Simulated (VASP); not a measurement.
Here is a VASP 6.6.1 calculation.

Contents of INCAR:

```
  PREC = Accurate
  ENCUT = 520
  EDIFF = 1E-7
  ISMEAR = 0
  SIGMA = 0.1
  LREAL = False
  LASPH = True
  NELM = 80
  ALGO = Fast
  ISIF = 2
  LWAVE = False
  LCHARG = False
  GGA = PE
  NBANDS = 34
```

The input KPOINTS:

```
regular mesh
0
Gamma
  10 10 8
```

The input POSCAR:

```
Al4FeCo3
1.0
    4.1153785942      0.0000000000      0.0000000000
    0.0000000000      4.1153785942      0.0000000000
    0.0000000000      0.0000000000      5.8230779413
Al Fe Co
4 1 3
Direct
    0.0000000000      0.5000000000      0.7470570822
    0.0000000000      0.5000000000      0.2529429178
    0.5000000000      0.0000000000      0.7470570822
    0.5000000000      0.0000000000      0.2529429178
    0.0000000000      0.0000000000      0.5000000000
    0.0000000000      0.0000000000      0.0000000000
    0.5000000000      0.5000000000      0.0000000000
    0.5000000000      0.5000000000      0.5000000000
```

Potentials or basis: VASP PAW PBE potentials, release 64 (Al, Fe, Co).

Launch:

```sh
$ cat potpaw_PBE.64/Al/POTCAR potpaw_PBE.64/Fe/POTCAR potpaw_PBE.64/Co/POTCAR > POTCAR
$ mpirun -np 1 vasp_std > vasp.out
```

What does it give for the pressure?

-9.3 GPa.

What does it give for the band gap on the k mesh?

Zero (an odd number of electrons rules out a gap without spin polarisation).

Forces in eV/Å, atoms in the order of the input:
```
Al   0.000  0.000 -0.002
Al   0.000  0.000  0.002
Al   0.000  0.000 -0.002
Al   0.000  0.000  0.002
Fe   0.000  0.000  0.000
Co   0.000  0.000  0.000
Co   0.000  0.000  0.000
Co   0.000  0.000  0.000
```

Caveat: the cell stands under tension; the run has no spin polarisation. Spin polarisation is off, so any magnetic state and its effect on volume and gap are missing.

The PBE single point behind this (8 atoms in its input) took 12 min of wall time on one MPI rank of Intel Xeon 8259CL. The host was shared, so the time is rough.
